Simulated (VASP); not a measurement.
# Bi2Te5 (P4/mmm) in VASP: further runs

Bi2Te5 is run at these levels: PBE; tasks: relaxation of cell and atoms, single point.

Everything below comes from runs of VASP 6.6.1. Logs are shortened: lines on timing, memory, paths and dates and some standing lists are left out, and cuts for length are marked.

### 1 The cell of the first run

The structure is tetragonal, space group P4/mmm (No. 123). Conventional cell: a = 8.784 Å, b = 8.784 Å, c = 3.306 Å, α = 90.00°, β = 90.00°, γ = 90.00°. Bi (site symmetry mmm) has 4 Te at 3.11 Å and 2 Bi at 3.31 Å within 4.1 Å. Te (site symmetry m2m) has 2 Bi at 3.11 Å and 6 Te at 3.31 to 4.20 Å within 4.2 Å. Te (site symmetry 4/mmm) has 10 Te at 3.31 to 3.40 Å within 4.3 Å.

The cell was generated, and may not be a known phase.

### 2 Relaxation of cell and atoms, PBE

Contents of INCAR:

```
SYSTEM = Bi2Te5
PREC = Accurate
ENCUT = 600
EDIFF = 1E-6
ISMEAR = 0
SIGMA = 0.1
LREAL = .FALSE.
LASPH = .TRUE.
NELM = 80
ALGO = Normal
ISIF = 3
LWAVE = .FALSE.
LCHARG = .FALSE.
GGA = PE
IBRION = 2
NSW = 90
EDIFFG = -0.04
```

Contents of KPOINTS:

```
regular mesh
0
G
  2 2 6
  0 0 0
```

Contents of POSCAR:

```
Bi2Te5
1.0
    8.7839327853      0.0000000000      0.0000000000
    0.0000000000      8.7839327853      0.0000000000
    0.0000000000      0.0000000000      3.3059970149
Bi Te
2 5
Direct
    0.5000000000      0.0000000000      0.0000000000
    0.0000000000      0.5000000000      0.0000000000
    0.7389517407      0.7389517407      0.0000000000
    0.2610482593      0.2610482593      0.0000000000
    0.2610482593      0.7389517407      0.0000000000
    0.7389517407      0.2610482593      0.0000000000
    0.5000000000      0.5000000000      0.5000000000
```

Potentials or basis: VASP PAW PBE potentials, release 64 (Bi_d, Te).

Started as:

```console
$ cat potpaw_PBE.64/Bi_d/POTCAR potpaw_PBE.64/Te/POTCAR > POTCAR
$ mpirun -np 1 vasp_std > vasp.out
```

OUTCAR:

```text
SYSTEM = Bi2Te5
   PREC = Accurate
   ENCUT = 600
   EDIFF = 1E-6
   ISMEAR = 0
   LREAL = .FALSE.
   LASPH = .TRUE.
   NELM = 80
   ISIF = 3
   GGA = PE
   IBRION = 2
   NSW = 90
   EDIFFG = -0.04

 ion  position               nearest neighbor table
   1  0.500  0.000  0.000-   3 3.11   4 3.11   5 3.11   6 3.11
   2  0.000  0.500  0.000-   3 3.11   4 3.11   5 3.11   6 3.11
   3  0.739  0.739  0.000-   1 3.11   2 3.11   7 3.40   7 3.40
   4  0.261  0.261  0.000-   1 3.11   2 3.11   7 3.40   7 3.40
   5  0.261  0.739  0.000-   1 3.11   2 3.11   7 3.40   7 3.40
   6  0.739  0.261  0.000-   1 3.11   2 3.11   7 3.40   7 3.40
   7  0.500  0.500  0.500-   3 3.40   4 3.40   5 3.40   6 3.40   3 3.40   4 3.40   5 3.40   6 3.40

  LATTYP: Found a simple tetragonal cell.
 ALAT       =     8.7839327853
 C/A-ratio  =     0.3763686603

  Lattice vectors:

 A1 = (   8.7839327853,   0.0000000000,   0.0000000000)
 A2 = (   0.0000000000,   8.7839327853,   0.0000000000)
 A3 = (   0.0000000000,   0.0000000000,   3.3059970149)

Analysis of symmetry for initial positions (statically):
=====================================================================
 Subroutine PRICEL returns:
 Original cell was already a primitive cell.

 Routine SETGRP: Setting up the symmetry group for a
 simple tetragonal supercell.

 Subroutine GETGRP returns: Found 16 space group operations
 (whereof 16 operations were pure point group operations)
 out of a pool of 16 trial point group operations.

The static configuration has the point symmetry D_4h.

Analysis of symmetry for dynamics (positions and initial velocities):
=====================================================================
 Subroutine PRICEL returns:
 Original cell was already a primitive cell.

 Routine SETGRP: Setting up the symmetry group for a
 simple tetragonal supercell.

 Subroutine GETGRP returns: Found 16 space group operations
 (whereof 16 operations were pure point group operations)
 out of a pool of 16 trial point group operations.

The dynamic configuration has the point symmetry D_4h.

 Subroutine INISYM returns: Found 16 space group operations
 (whereof 16 operations are pure point group operations),
 and found     1 'primitive' translations

----------------------------------------------------------------------------------------

                                     Primitive cell

  volume of cell :     255.0824

  direct lattice vectors                    reciprocal lattice vectors
     8.783932785  0.000000000  0.000000000     0.113844223  0.000000000  0.000000000
     0.000000000  8.783932785  0.000000000     0.000000000  0.113844223  0.000000000
     0.000000000  0.000000000  3.305997015     0.000000000  0.000000000  0.302480612

  length of vectors
     8.783932785  8.783932785  3.305997015     0.113844223  0.113844223  0.302480612

  position of ions in fractional coordinates (direct lattice)
     0.500000000  0.000000000  0.000000000
     0.000000000  0.500000000  0.000000000
     0.738951741  0.738951741  0.000000000
     0.261048259  0.261048259  0.000000000
     0.261048259  0.738951741  0.000000000
     0.738951741  0.261048259  0.000000000
     0.500000000  0.500000000  0.500000000

  ion indices of the primitive-cell ions
   primitive index   ion index
                 1           1
                 2           2
                 3           3
                 4           4
                 5           5
                 6           6
                 7           7

----------------------------------------------------------------------------------------

 KPOINTS: regular mesh

Automatic generation of k-mesh.
 Grid dimensions read from file:
 generate k-points for:    2    2    6

 Generating k-lattice:

  Cartesian coordinates                     Fractional coordinates (reciprocal lattice)
     0.056922111  0.000000000  0.000000000     0.500000000  0.000000000  0.000000000
     0.000000000  0.056922111  0.000000000     0.000000000  0.500000000  0.000000000
     0.000000000  0.000000000  0.050413435     0.000000000  0.000000000  0.166666667

  Length of vectors
     0.056922111  0.056922111  0.050413435

  Shift w.r.t. Gamma in fractional coordinates (k-lattice)
     0.000000000  0.000000000  0.000000000

 Subroutine IBZKPT returns following result:
 ===========================================

 Found     12 irreducible k-points:

 Following reciprocal coordinates:
            Coordinates               Weight
  0.000000  0.000000  0.000000      1.000000
  0.500000  0.000000  0.000000      2.000000
  0.500000  0.500000  0.000000      1.000000
  0.000000  0.000000  0.166667      2.000000
  0.500000  0.000000  0.166667      4.000000
  0.500000  0.500000  0.166667      2.000000
  0.000000  0.000000  0.333333      2.000000
  0.500000  0.000000  0.333333      4.000000
  0.500000  0.500000  0.333333      2.000000
  0.000000  0.000000  0.500000      1.000000
  0.500000  0.000000  0.500000      2.000000
  0.500000  0.500000  0.500000      1.000000
   k-points           NKPTS =     12   k-points in BZ     NKDIM =     12   number of bands    NBANDS=     36
   number of dos      NEDOS =    301   number of ions     NIONS =      7
   total plane-waves  NPLWV = 137200
   dimension x,y,z NGX =    70 NGY =   70 NGZ =   28
   dimension x,y,z NGXF=   140 NGYF=  140 NGZF=   56
   ions per type =               2   5
   NGX,Y,Z   is equivalent  to a cutoff of  13.25, 13.25, 14.08 a.u.
   NGXF,Y,Z  is equivalent  to a cutoff of  26.50, 26.50, 28.16 a.u.
 SYSTEM =  Bi2Te5
   PREC   = accura    normal or accurate (medium, high low for compatibility)
   ISTART =      0    job   : 0-new  1-cont  2-samecut
   ICHARG =      2    charge: 1-file 2-atom 10-const
   ISPIN  =      1    spin polarized calculation?
   LNONCOLLINEAR =      F non collinear calculations
   LSORBIT =      F    spin-orbit coupling
   LASPH  =      T    aspherical Exc in radial PAW
   ENCUT  =  600.0 eV  44.10 Ry    6.64 a.u.  17.54 17.54  6.60*2*pi/ulx,y,z
   NELM   =     80;   NELMIN=  2; NELMDL= -5     # of ELM steps
   EDIFF  = 0.1E-05   stopping-criterion for ELM
   LREAL  =      F    real-space projection
   EDIFFG = -.4E-01   stopping-criterion for IOM
   NSW    =     90    number of steps for IOM
   IBRION =      2    ionic relax: 0-MD 1-quasi-New 2-CG
   NFREE  =      1    steps in history (QN), initial steepest desc. (CG)
   ISIF   =      3    stress and relaxation
   ISYM   =      2    0-nonsym 1-usesym 2-fastsym
   POTIM  = 0.5000    time-step for ionic-motion
   TEBEG  =    0.0;   TEEND  =   0.0 temperature during run
   PSTRESS=    0.0 pullay stress
   NELECT =      60.0000    total number of electrons
   NUPDOWN=      -1.0000    fix difference up-down
   EMIN   =  10.00;   EMAX   =-10.00  energy-range for DOS
   EFERMI =   0.00;   METHOD = LEGACY
   ISMEAR =     0;   SIGMA  =   0.10  broadening in eV -4-tet -1-fermi 0-gaus
   EFERMI_NEDOS =   21; number of points for ismear=-14 and -15
   IALGO  =     38    algorithm
   IMIX   =      4    mixing-type and parameters
     AMIX     =   0.40;   BMIX     =  1.00
     AMIX_MAG =   1.60;   BMIX_MAG =  1.00
  volume/ion in A,a.u.               =      36.44       245.91
  Fermi-wavevector in a.u.,A,eV,Ry     =   1.010567  1.909695 13.894890  1.021246
  Thomas-Fermi vector in A             =   2.143564
   LORBIT       =      0    0 simple, 1 ext, 2 COOP (PROOUT), +10 PAW based schemes
   GGA     = PE    functional components
   LHFCALC =     F    Hartree Fock is set to
   AEXX    =    0.0000 exact exchange contribution
   IVDW    =     0    specifies the selected vdW correction
   LEPSILON=     F    determine dielectric tensor
   LRPA    =     F    only Hartree local field effects (RPA)
 conjugate gradient relaxation of ions
 non-spin polarized calculation
 Gauss-broadening in eV      SIGMA  =   0.10
  energy-cutoff  :      600.00
  volume of cell :      255.08
 maximum number of plane-waves:      8577
   NGX = 35   NGY = 35   NGZ = 13

--------------------------------------- Ionic step        1  -------------------------------------------

 number of electron      60.0000015 magnetization

 Free energy of the ion-electron system (eV)
  ---------------------------------------------------
  ext. energy  EPLUGINS =         0.00000000
  ---------------------------------------------------
  free energy    TOTEN  =       -22.21928143 eV

  energy without entropy =      -22.19953464  energy(sigma->0) =      -22.20940803

 E-fermi :   5.2287     XC(G=0):  -8.7926

 val. band max:        5.2223784078   @ k =   0.0000   0.0000   0.5000
 cond. band min:       5.2496981686   @ k =   0.0000   0.0000   0.5000
 fundamental gap:      0.0273197608
 Fermi energy:         5.2287233072

 k-point     1 :       0.0000    0.0000    0.0000
  band No.  band energies     occupation
      1     -17.7263      2.00000
      2     -17.7260      2.00000
      3     -17.7009      2.00000
      4     -17.6995      2.00000
      5     -17.6749      2.00000
      6     -17.6744      2.00000
[... 573 lines left out ...]
  FREE ENERGIE OF THE ION-ELECTRON SYSTEM (eV)
  ---------------------------------------------------
  free  energy   TOTEN  =       -22.3364133186 eV

  energy  without entropy=      -22.3112437902  energy(sigma->0) =      -22.32382855

[... ionic steps 4 to 10 ...]

--------------------------------------- Ionic step       11  -------------------------------------------

 number of electron      59.9999988 magnetization

------------------------ aborting loop because EDIFF is reached ----------------------------------------

  FORCE on cell =-STRESS in cart. coord.  units (eV):
  Direction    XX          YY          ZZ          XY          YZ          ZX
  --------------------------------------------------------------------------------------
  -------------------------------------------------------------------------------------
  Total        0.2344024      0.2344024      0.6910080     -0.0000000      0.0000000      0.0000000
  in kB        1.4295727      1.4295727      4.2143173     -0.0000000      0.0000000      0.0000000
  external PRESSURE =       2.3578209 kB  Pullay stress =       0.0000000 kB
[... 67 lines left out ...]
  energy  without entropy=      -22.3343457066  energy(sigma->0) =      -22.34421299

--------------------------------------- Ionic step       13  -------------------------------------------

 number of electron      59.9999986 magnetization

 Free energy of the ion-electron system (eV)
  ---------------------------------------------------
  ext. energy  EPLUGINS =         0.00000000
  ---------------------------------------------------
  free energy    TOTEN  =       -22.36936640 eV

  energy without entropy =      -22.34535206  energy(sigma->0) =      -22.35735923

 E-fermi :   4.8895     XC(G=0):  -8.5753

 val. band max:        4.8691649138   @ k =   0.5000   0.5000   0.0000
 cond. band min:       4.9428635201   @ k =   0.0000   0.0000   0.5000
 fundamental gap:      0.0736986064
 Fermi energy:         4.8895398249

 k-point     1 :       0.0000    0.0000    0.0000
  band No.  band energies     occupation
      1     -18.0872      2.00000
      2     -18.0870      2.00000
      3     -18.0182      2.00000
      4     -18.0172      2.00000
      5     -18.0053      2.00000
      6     -18.0051      2.00000
[... 491 lines left out ...]
  FREE ENERGIE OF THE ION-ELECTRON SYSTEM (eV)
  ---------------------------------------------------
  free  energy   TOTEN  =       -22.3693663984 eV

  energy  without entropy=      -22.3453520625  energy(sigma->0) =      -22.35735923

 reached required accuracy - stopping structural energy minimisation
```

Wall time 9.6 min (1 thread of Intel Xeon 6975P-C (Granite Rapids), shared host); peak memory 0.46 GiB.

What came out:

| Property | Result |
| --- | --- |
| Free energy | -22.3694 eV |
| Relaxed volume | 37.79 Å³/atom |
| Relaxed cell | a = 9.035 Å, b = 9.035 Å, c = 3.241 Å, α = 90.00°, β = 90.00°, γ = 90.00° |
| Space group after relaxing (to 0.1 Å) | P4/mmm (No. 123) |
| Energy gained by relaxing | 21.4 meV/atom |
| Ionic steps | 13 |
| Pressure after relaxing | 0.0 GPa |
| Largest force after relaxing | 0.015 eV/Å |
| Band gap on the k mesh | zero (bands 30 and 31 overlap by 2.19 eV) |

Forces on the atoms (eV/Å):
```
Bi   0.000  0.000  0.000
Bi   0.000  0.000  0.000
Te  -0.011 -0.011  0.000
Te   0.011  0.011  0.000
Te   0.011 -0.011  0.000
Te  -0.011  0.011  0.000
Te   0.000  0.000  0.000
```

The path:
```csv
step,energy change (eV),largest force (eV/Å),pressure (GPa),volume (Å³)
1,0.0000,0.1242,0.68,255.08
2,-0.1132,0.1339,-0.18,260.70
3,-0.1171,0.1437,-0.35,262.27
4,-0.1173,0.1416,-0.33,261.96
5,-0.1224,0.1065,0.17,259.24
6,-0.1224,0.1088,0.15,259.40
7,-0.1262,0.1002,0.15,259.68
8,-0.1357,0.0732,0.16,260.51
9,-0.1471,0.0165,0.21,262.18
10,-0.1268,0.1932,0.39,265.53
11,-0.1484,0.0059,0.24,262.70
12,-0.1348,0.0734,-0.82,270.04
13,-0.1501,0.0153,-0.05,264.54
```

Final structure:
```xyz
7
Lattice="9.0350 0.0000 0.0000 0.0000 9.0350 0.0000 0.0000 0.0000 3.2406" Properties=species:S:1:pos:R:3 pbc="T T T"
Bi    4.5175    0.0000    0.0000
Bi    0.0000    4.5175    0.0000
Te    6.5944    6.5944    0.0000
Te    2.4406    2.4406    0.0000
Te    2.4406    6.5944    0.0000
Te    6.5944    2.4406    0.0000
Te    4.5175    4.5175    1.6203
```

Levels at points of the mesh, in eV from the Fermi level:
```tsv
k point	band 28	band 29	band 30	band 31	band 32	band 33	band 34	band 35
(0.00, 0.00, 0.00)	0.76	0.76	1.12	2.52	2.52	2.71	3.04	3.46
(0.50, 0.00, 0.00)	1.16	1.44	1.48	1.55	1.95	2.32	2.54	2.68
(0.50, 0.50, 0.00)	0.91	0.91	1.21	2.34	2.34	2.66	2.72	3.38
(0.00, 0.00, 0.50)	-0.88	-0.77	-0.77	-0.48	-0.29	-0.02	0.05	1.04
(0.50, 0.00, 0.50)	-1.94	-0.79	-0.79	-0.70	-0.69	-0.19	0.30	2.80
(0.50, 0.50, 0.50)	-1.35	-0.94	-0.71	-0.71	-0.13	-0.13	0.21	1.42
```

Caveat: spin-orbit coupling is left out, which moves the levels of the heavy elements.

(Continued in part 2 of 2.)

The gap in the log of VASP goes by the Fermi energy; the results here count the filled bands.